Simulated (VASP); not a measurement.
TiRh:

```
Ti Rh
1.0
     3.11520    0.00000    0.00000
     0.00000    3.11520    0.00000
     0.00000    0.00000    3.11520
Ti Rh
1 1
Direct
  0.50000 0.50000 0.50000
  0.00000 0.00000 0.00000
```

* Program: VASP 6.6.1
* Task: relaxation of cell and atoms
* Functional: LDA
* Potentials or basis: VASP PAW LDA potentials, release 64 (Ti_sv, Rh_pv)
* Cutoff: 500 eV
* k mesh: 7 × 7 × 7
* Occupations: gaussian, width 0.05 eV
* Spin: no spin polarisation

At the start: pressure -13.2 GPa; volume 15.12 Å³/atom.

Where does the relaxation end?

Over 4 steps the energy falls by 45.3 meV/atom and the volume is 14.09 Å³/atom (-6.8 %); space group Pm-3m (No. 221, to 0.1 Å) before and after.

The path:
| step | energy change (eV) | largest force (eV/Å) | pressure (GPa) | volume (Å³) |
| --- | --- | --- | --- | --- |
| 1 | 0.0000 | 0.0000 | -13.17 | 30.23 |
| 2 | 0.1882 | 0.0000 | 32.58 | 25.11 |
| 3 | -0.0904 | 0.0000 | -0.51 | 28.23 |
| 4 | -0.0905 | 0.0000 | -0.10 | 28.17 |

Final structure:
```
CELL_PARAMETERS angstrom
3.04288 0.00000 0.00000
0.00000 3.04288 0.00000
0.00000 0.00000 3.04288
ATOMIC_POSITIONS crystal
Ti 0.50000 0.50000 0.50000
Rh 0.00000 0.00000 0.00000
```

Time and hardware: the LDA cell relaxation behind this (2 atoms in its input) needed 14 s (wall time) on one MPI rank of Intel Xeon 8481C. The command was `mpirun -np 1 vasp_std > vasp.out`. The host was shared with other jobs, which can slow a run.
